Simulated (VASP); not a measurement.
# Fe (P6_3/mmc) in VASP: notebook, part 2 of 2

VASP 6.6.1. The steps go on from the part before.

### Step 3. Relaxation of shape and atoms at fixed volume, PBE (9.59 Å³/atom)

This run uses another cell than the first one, of 9.59 Å³/atom.

INCAR

```
ALGO     = Normal         # electronic algorithm
EDIFF    = 1E-7           # SCF threshold, eV
EDIFFG   = -0.01          # ionic threshold
ENCUT    = 600            # plane-wave cutoff, eV
GGA      = PE             # functional
IBRION   = 2              # ionic algorithm
ISIF     = 4              # what is computed and relaxed
ISMEAR   = 0              # smearing method
LASPH    = True           # aspherical terms in the spheres
LCHARG   = False          # write CHGCAR
LREAL    = False          # projectors in reciprocal space
LWAVE    = False          # write WAVECAR
NELM     = 60             # most SCF steps
NSW      = 50             # ionic steps
PREC     = Accurate       # precision mode
SIGMA    = 0.1            # smearing width, eV
```

KPOINTS

```
k-points
0
Gamma
  21 21 12
```

POSCAR

```
Fe
1.0
    2.4097862634      0.0000000000      0.0000000000
   -1.2048931317      2.0869361218      0.0000000000
    0.0000000000      0.0000000000      3.8125027700
Fe
2
Direct
    0.3333333333      0.6666666667      0.2500000000
    0.6666666667      0.3333333333      0.7500000000
```

Potentials or basis: VASP PAW PBE potentials, release 64 (Fe).

On the command line:

```bash
$ cat potpaw_PBE.64/Fe/POTCAR > POTCAR
$ mpirun -np 1 vasp_std > vasp.out
```

OUTCAR:

```text
EDIFF = 1E-7
   EDIFFG = -0.01
   ENCUT = 600
   GGA = PE
   IBRION = 2
   ISIF = 4
   ISMEAR = 0
   LASPH = True
   LREAL = False
   NELM = 60
   NSW = 50
   PREC = Accurate

 ion  position               nearest neighbor table
   1  0.333  0.667  0.250-   2 2.36   2 2.36   2 2.36   2 2.36   2 2.36   2 2.36
   2  0.667  0.333  0.750-   1 2.36   1 2.36   1 2.36   1 2.36   1 2.36   1 2.36

  LATTYP: Found a hexagonal cell.
 ALAT       =     2.4097862634
 C/A-ratio  =     1.5820916684

  Lattice vectors:

 A1 = (   2.4097862634,   0.0000000000,   0.0000000000)
 A2 = (  -1.2048931317,   2.0869361218,   0.0000000000)
 A3 = (   0.0000000000,   0.0000000000,   3.8125027700)

Analysis of symmetry for initial positions (statically):
=====================================================================
 Subroutine PRICEL returns:
 Original cell was already a primitive cell.

 Routine SETGRP: Setting up the symmetry group for a
 hexagonal supercell.

 Subroutine GETGRP returns: Found 24 space group operations
 (whereof 12 operations were pure point group operations)
 out of a pool of 24 trial point group operations.

The static configuration has the point symmetry D_3d.
 The point group associated with its full space group is D_6h.

Analysis of symmetry for dynamics (positions and initial velocities):
=====================================================================
 Subroutine PRICEL returns:
 Original cell was already a primitive cell.

 Routine SETGRP: Setting up the symmetry group for a
 hexagonal supercell.

 Subroutine GETGRP returns: Found 24 space group operations
 (whereof 12 operations were pure point group operations)
 out of a pool of 24 trial point group operations.

The dynamic configuration has the point symmetry D_3d.
 The point group associated with its full space group is D_6h.

 Subroutine INISYM returns: Found 24 space group operations
 (whereof 12 operations are pure point group operations),
 and found     1 'primitive' translations

----------------------------------------------------------------------------------------

                                     Primitive cell
[... 125 lines left out ...]
  energy-cutoff  :      600.00
  volume of cell :       19.17
 maximum number of plane-waves:       662
 NGX is ok and might be reduce to    20
   NGX =  9   NGY =  9   NGZ = 15

 number of electron      15.9999994 magnetization

 Free energy of the ion-electron system (eV)
  ---------------------------------------------------
  ext. energy  EPLUGINS =         0.00000000
  ---------------------------------------------------
  free energy    TOTEN  =       -16.24355360 eV

  energy without entropy =      -16.23055317  energy(sigma->0) =      -16.23705339

 E-fermi :   7.6163     XC(G=0): -14.1534

 val. band max:        7.6155160587   @ k =   0.0952   0.0952   0.3333
 cond. band min:       7.6170409859   @ k =   0.4762   0.0476   0.2500
 fundamental gap:      0.0015249272
 Fermi energy:         7.6163029022

 k-point     1 :       0.0000    0.0000    0.0000
  band No.  band energies     occupation
      1      -1.6487      2.00000
      2       2.3111      2.00000
      3       5.8118      2.00000
      4       5.8118      2.00000
      5       5.9501      2.00000
      6       6.3226      2.00000
      7       6.3226      2.00000
      8       6.7004      2.00000
      9       6.7004      2.00000
     10       8.1821      0.00000
     11       8.3930      0.00000
     12       8.3930      0.00000
[... 331 lines left out ...]
 k-point    24 :       0.1905    0.0952    0.0000
  band No.  band energies     occupation
      1       0.5965      2.00000
      2       3.3887      2.00000
      3       4.4455      2.00000
      4       4.5617      2.00000
      5       5.8389      2.00000
      6       5.9227      2.00000
      7       6.5195      2.00000
      8       6.9354      2.00000
      9       7.1765      2.00000
     10       7.6419      0.71758
     11       8.6243      0.00000
     12      13.9505      0.00000

 [... further k-points ...]

------------------------ aborting loop because EDIFF is reached ----------------------------------------

  FORCE on cell =-STRESS in cart. coord.  units (eV):
  Direction    XX          YY          ZZ          XY          YZ          ZX
  --------------------------------------------------------------------------------------
  -------------------------------------------------------------------------------------
  Total        2.3499482      2.3499482      2.3737525      0.0000000      0.0000000      0.0000000
  in kB      196.3681381    196.3681381    198.3572901      0.0000000      0.0000000      0.0000000
  external PRESSURE =     197.0311888 kB  Pullay stress =       0.0000000 kB

 VOLUME and BASIS-vectors are now :
 -----------------------------------------------------------------------------
  energy-cutoff  :      600.00
  volume of cell :       19.17
      direct lattice vectors                 reciprocal lattice vectors
     2.409786263  0.000000000  0.000000000     0.414974562  0.239585675  0.000000000
    -1.204893132  2.086936122  0.000000000     0.000000000  0.479171351  0.000000000
     0.000000000  0.000000000  3.812502770     0.000000000  0.000000000  0.262294891

 POSITION                                       TOTAL-FORCE (eV/Angst)
 -----------------------------------------------------------------------------------
     -0.00000      1.39129      0.95313        -0.000000      0.000000      0.000000
      1.20489      0.69565      2.85938         0.000000     -0.000000      0.000000
 -----------------------------------------------------------------------------------
    total drift:                                0.000000     -0.000000     -0.000000

  FREE ENERGIE OF THE ION-ELECTRON SYSTEM (eV)
  ---------------------------------------------------
  free  energy   TOTEN  =       -16.2435536024 eV

  energy  without entropy=      -16.2305531744  energy(sigma->0) =      -16.23705339

 reached required accuracy - stopping structural energy minimisation
```

OSZICAR:

```text
N       E                     dE             d eps       ncg     rms          rms(c)
DAV:   1     0.906558852138E+02    0.90656E+02   -0.81789E+03  8152   0.202E+03
DAV:   2    -0.156588148154E+02   -0.10631E+03   -0.97815E+02  8264   0.315E+02
DAV:   3    -0.192546968553E+02   -0.35959E+01   -0.31599E+01  8396   0.807E+01
DAV:   4    -0.193083380645E+02   -0.53641E-01   -0.52426E-01  8256   0.849E+00
DAV:   5    -0.193088393988E+02   -0.50133E-03   -0.50124E-03  8600   0.743E-01    0.184E+01
DAV:   6    -0.164425277814E+02    0.28663E+01   -0.18760E+01  8136   0.907E+01    0.187E+00
DAV:   7    -0.162853180317E+02    0.15721E+00   -0.74457E-01  8408   0.181E+01    0.115E+00
DAV:   8    -0.162557606777E+02    0.29557E-01   -0.63811E-03 10092   0.135E+00    0.549E-01
DAV:   9    -0.162436108452E+02    0.12150E-01   -0.36595E-03 11080   0.694E-01    0.829E-02
DAV:  10    -0.162435584060E+02    0.52439E-04   -0.25958E-04  8356   0.310E-01    0.305E-02
DAV:  11    -0.162435523616E+02    0.60444E-05   -0.24999E-05  8784   0.973E-02    0.256E-03
DAV:  12    -0.162435532075E+02   -0.84591E-06   -0.43091E-07  7856   0.104E-02    0.119E-03
DAV:  13    -0.162435534714E+02   -0.26384E-06   -0.70820E-09  4188   0.116E-03    0.303E-04
DAV:  14    -0.162435536083E+02   -0.13688E-06   -0.22551E-09  4084   0.821E-04    0.422E-05
DAV:  15    -0.162435536024E+02    0.58537E-08   -0.51867E-10  4068   0.399E-04
   1 F= -.16243554E+02 E0= -.16237053E+02  d E =-.162436E+02
```

CONTCAR:

```text
Fe
   1.00000000000000
     2.4097862634000000    0.0000000000000000    0.0000000000000000
    -1.2048931317000000    2.0869361218000000    0.0000000000000000
     0.0000000000000000    0.0000000000000000    3.8125027700000000
  Fe
     2
Direct
     0.3333333332999970    0.6666666667000030    0.2500000000000000
     0.6666666667000030    0.3333333332999970    0.7500000000000000

  0.00000000E+00  0.00000000E+00  0.00000000E+00
  0.00000000E+00  0.00000000E+00  0.00000000E+00
```

Wall time 88 s (1 thread of Intel Xeon 8259CL, shared host); peak memory 0.21 GiB.

Results:

```yaml
Free_energy: -16.2436 eV
Pressure_after_relaxing: 19.7 GPa
Band_gap_on_the_k_mesh: zero (bands 8 and 9 overlap by 2.05 eV)
```

Final structure:
```
Fe
1.0
     2.40979    0.00000    0.00000
    -1.20489    2.08694    0.00000
     0.00000    0.00000    3.81250
Fe
2
Direct
  0.33333 0.66667 0.25000
  0.66667 0.33333 0.75000
```

Caveat: the relaxation stopped at its first step, so nothing moved; the run has no spin polarisation.

### Step 4. Relaxation of shape and atoms at fixed volume, PBE (9.89 Å³/atom)

This run uses another cell than the first one, of 9.89 Å³/atom.

INCAR

```
SYSTEM = Fe
PREC     = Accurate       ! precision mode
ENCUT    = 600            ! plane-wave cutoff, eV
EDIFF    = 1E-7           ! SCF threshold, eV
ISMEAR   = 0              ! smearing method
SIGMA    = 0.1            ! smearing width, eV
LREAL    = .False.        ! projectors in reciprocal space
LASPH    = .True.         ! aspherical terms in the spheres
NELM     = 60             ! most SCF steps
ALGO     = Normal         ! electronic algorithm
ISIF     = 4              ! what is computed and relaxed
LWAVE    = .False.        ! write WAVECAR
LCHARG   = .False.        ! write CHGCAR
GGA      = PE             ! functional
IBRION   = 2              ! ionic algorithm
NSW      = 50             ! ionic steps
EDIFFG   = -0.01          ! ionic threshold
```

KPOINTS

```
Automatic mesh
0
Gamma
  21 21 12
  0 0 0
```

POSCAR

```
Fe
1.0
    2.4357811999      0.0000000000      0.0000000000
   -1.2178906000      2.1094483972      0.0000000000
    0.0000000000      0.0000000000      3.8506544630
Fe
2
Direct
    0.3333333333      0.6666666667      0.2500000000
    0.6666666667      0.3333333333      0.7500000000
```

On the command line:

```bash
$ cat potpaw_PBE.64/Fe/POTCAR > POTCAR
$ mpirun -np 1 vasp_std > vasp.out
```

It took 79 s on 1 thread of Intel Xeon 8259CL, shared host; peak memory 0.21 GiB.

It converged, with:

```
Free energy             : -16.2973 eV
Pressure after relaxing : 8.6 GPa
Band gap on the k mesh  : zero (bands 8 and 9 overlap by 1.96 eV)
```

Stress tensor (GPa, compression positive):
```
8.57 0.00 0.00
0.00 8.57 0.00
0.00 0.00 8.74
```

Final structure:
```
CELL_PARAMETERS angstrom
2.43578 0.00000 0.00000
-1.21789 2.10945 0.00000
0.00000 0.00000 3.85065
ATOMIC_POSITIONS crystal
Fe 0.33333 0.66667 0.25000
Fe 0.66667 0.33333 0.75000
```

Levels at points of the mesh, in eV from the Fermi level:
```tsv
k point	band 5	band 6	band 7	band 8	band 9	band 10	band 11	band 12
(0.00, 0.00, 0.00)	-1.59	-1.23	-1.23	-0.88	-0.88	0.56	0.74	0.74
(0.00, 0.00, 0.50)	-1.84	-1.84	-1.84	-1.84	0.34	0.34	0.34	0.34
```

Caveat: the relaxation stopped at its first step, so nothing moved; the run has no spin polarisation. Spin polarisation is off, so any magnetic state and its effect on volume and gap are missing.

### Step 5. Relaxation of cell and atoms, PBE

This run uses another cell than the first one, of 10.18 Å³/atom.

INCAR

```
PREC = Accurate
ENCUT = 600
EDIFF = 1E-6
ISMEAR = 0
SIGMA = 0.1
LREAL = False
LASPH = True
NELM = 60
ALGO = Normal
ISIF = 3
LWAVE = False
LCHARG = False
GGA = PE
IBRION = 2
NSW = 100
EDIFFG = -0.005
```

KPOINTS

```
Automatic mesh
0
Gamma
  21 21 12
```

POSCAR

```
Fe
1.0
    2.4576376783      0.0000000000      0.0000000000
   -1.2288188392      2.1283766627      0.0000000000
    0.0000000000      0.0000000000      3.8930777914
Fe
2
Direct
    0.3333333333      0.6666666667      0.2500000000
    0.6666666667      0.3333333333      0.7500000000
```

Potentials or basis: VASP PAW PBE potentials, release 64 (Fe).

On the command line:

```bash
$ cat potpaw_PBE.64/Fe/POTCAR > POTCAR
$ mpirun -np 1 vasp_std > vasp.out
```

OUTCAR:

```text
PREC = Accurate
   ENCUT = 600
   EDIFF = 1E-6
   ISMEAR = 0
   LREAL = False
   LASPH = True
   NELM = 60
   ISIF = 3
   GGA = PE
   IBRION = 2
   NSW = 100
   EDIFFG = -0.005

 ion  position               nearest neighbor table
   1  0.333  0.667  0.250-   2 2.41   2 2.41   2 2.41   2 2.41   2 2.41   2 2.41
   2  0.667  0.333  0.750-   1 2.41   1 2.41   1 2.41   1 2.41   1 2.41   1 2.41

  LATTYP: Found a hexagonal cell.
 ALAT       =     2.4576376783
 C/A-ratio  =     1.5840731226

  Lattice vectors:

 A1 = (   2.4576376783,   0.0000000000,   0.0000000000)
 A2 = (  -1.2288188392,   2.1283766627,   0.0000000000)
 A3 = (   0.0000000000,   0.0000000000,   3.8930777914)

Analysis of symmetry for initial positions (statically):
=====================================================================
 Subroutine PRICEL returns:
 Original cell was already a primitive cell.

 Routine SETGRP: Setting up the symmetry group for a
 hexagonal supercell.

 Subroutine GETGRP returns: Found 24 space group operations
 (whereof 12 operations were pure point group operations)
 out of a pool of 24 trial point group operations.

The static configuration has the point symmetry D_3d.
 The point group associated with its full space group is D_6h.

Analysis of symmetry for dynamics (positions and initial velocities):
=====================================================================
[... 308 lines left out ...]
  ---------------------------------------------------
  ext. energy  EPLUGINS =         0.00000000
  ---------------------------------------------------
  free energy    TOTEN  =       -16.31216314 eV

  energy without entropy =      -16.29817164  energy(sigma->0) =      -16.30516739

 E-fermi :   6.9177     XC(G=0): -13.8022

 val. band max:        6.9176299020   @ k =   0.1905   0.0952   0.0833
 cond. band min:       6.9191075846   @ k =   0.1429   0.1429   0.0833
 fundamental gap:      0.0014776826
 Fermi energy:         6.9176787015

 k-point     1 :       0.0000    0.0000    0.0000
  band No.  band energies     occupation
      1      -1.9992      2.00000
      2       1.9845      2.00000
      3       5.2677      2.00000
      4       5.2677      2.00000
      5       5.3989      2.00000
      6       5.7343      2.00000
      7       5.7343      2.00000
      8       6.0725      2.00000
      9       6.0725      2.00000
     10       7.4729      0.00000
     11       7.6309      0.00000
     12       7.6309      0.00000
[... 331 lines left out ...]
 k-point    24 :       0.1905    0.0952    0.0000
  band No.  band energies     occupation
      1       0.1533      2.00000
      2       3.0066      2.00000
      3       3.9969      2.00000
      4       4.1177      2.00000
      5       5.2884      2.00000
      6       5.3670      2.00000
      7       5.9055      2.00000
      8       6.2999      2.00000
      9       6.5164      2.00000
     10       6.9385      0.76804
     11       7.8414      0.00000
     12      12.9015      0.00000

 [... further k-points ...]

------------------------ aborting loop because EDIFF is reached ----------------------------------------

  FORCE on cell =-STRESS in cart. coord.  units (eV):
  Direction    XX          YY          ZZ          XY          YZ          ZX
  --------------------------------------------------------------------------------------
  -------------------------------------------------------------------------------------
  Total        0.0001966      0.0001966      0.0013625     -0.0000000      0.0000000      0.0000000
  in kB        0.0154841      0.0154841      0.1072954     -0.0000000      0.0000000      0.0000000
  external PRESSURE =       0.0460879 kB  Pullay stress =       0.0000000 kB
[... 17 lines left out ...]
  FREE ENERGIE OF THE ION-ELECTRON SYSTEM (eV)
  ---------------------------------------------------
  free  energy   TOTEN  =       -16.3121631355 eV

  energy  without entropy=      -16.2981716425  energy(sigma->0) =      -16.30516739

 reached required accuracy - stopping structural energy minimisation
```

Run time: 3 min. Hardware: 1 thread of Intel Xeon 8259CL, shared host; peak memory 0.22 GiB.

Results:

```
Free energy                           : -16.3122 eV
Relaxed volume                        : 10.17 Å³/atom
Relaxed cell                          : a = 2.459 Å, b = 2.459 Å, c = 3.886 Å, α = 90.00°, β = 90.00°, γ = 120.00°
Space group after relaxing (to 0.1 Å) : P6_3/mmc (No. 194)
Energy gained by relaxing             : 0.1 meV/atom
Ionic steps                           : 5
Pressure after relaxing               : 0.0 GPa
Band gap on the k mesh                : zero (bands 8 and 9 overlap by 1.88 eV)
```

Step by step:
| step | energy change (eV) | largest force (eV/Å) | pressure (GPa) | volume (Å³) |
| --- | --- | --- | --- | --- |
| 1 | 0.0000 | 0.0000 | -0.28 | 20.36 |
| 2 | -0.0001 | 0.0000 | 0.47 | 20.31 |
| 3 | -0.0001 | 0.0000 | 0.18 | 20.33 |
| 4 | -0.0001 | 0.0000 | -0.15 | 20.36 |
| 5 | -0.0001 | 0.0000 | 0.00 | 20.35 |

Final structure:
```
Fe
1.0
     2.45887    0.00000    0.00000
    -1.22944    2.12945    0.00000
     0.00000    0.00000    3.88574
Fe
2
Direct
  0.33333 0.66667 0.25000
  0.66667 0.33333 0.75000
```

Caveat: the run has no spin polarisation. Spin polarisation is off, so any magnetic state and its effect on volume and gap are missing.

### Step 6. Summary

```csv
task,cell,gap on the mesh (eV),pressure (GPa)
relaxation of shape and atoms at fixed volume,"relaxed from a = 2.383, b = 2.383, c = 3.773 Å, angles 90.0, 90.0, 120.0°, 2 atoms",none,32.8
relaxation of shape and atoms at fixed volume,"relaxed from a = 2.410, b = 2.410, c = 3.813 Å, angles 90.0, 90.0, 120.0°, 2 atoms",none,19.7
relaxation of shape and atoms at fixed volume,"relaxed from a = 2.436, b = 2.436, c = 3.851 Å, angles 90.0, 90.0, 120.0°, 2 atoms",none,8.6
relaxation of cell and atoms,"relaxed from a = 2.458, b = 2.458, c = 3.893 Å, angles 90.0, 90.0, 120.0°, 2 atoms",none,0.0
```

Alike in all rows: level PBE; potentials or basis VASP PAW PBE potentials, release 64 (Fe); no spin polarisation; k mesh 21 × 21 × 12; cutoff (eV) 600; smearing gaussian 0.1 eV.

Caveats: the run has no spin polarisation; the relaxation stopped at its first step, so nothing moved (at least some runs).

Total energies depend on the potentials used, so only differences within one code and one set of settings carry meaning.
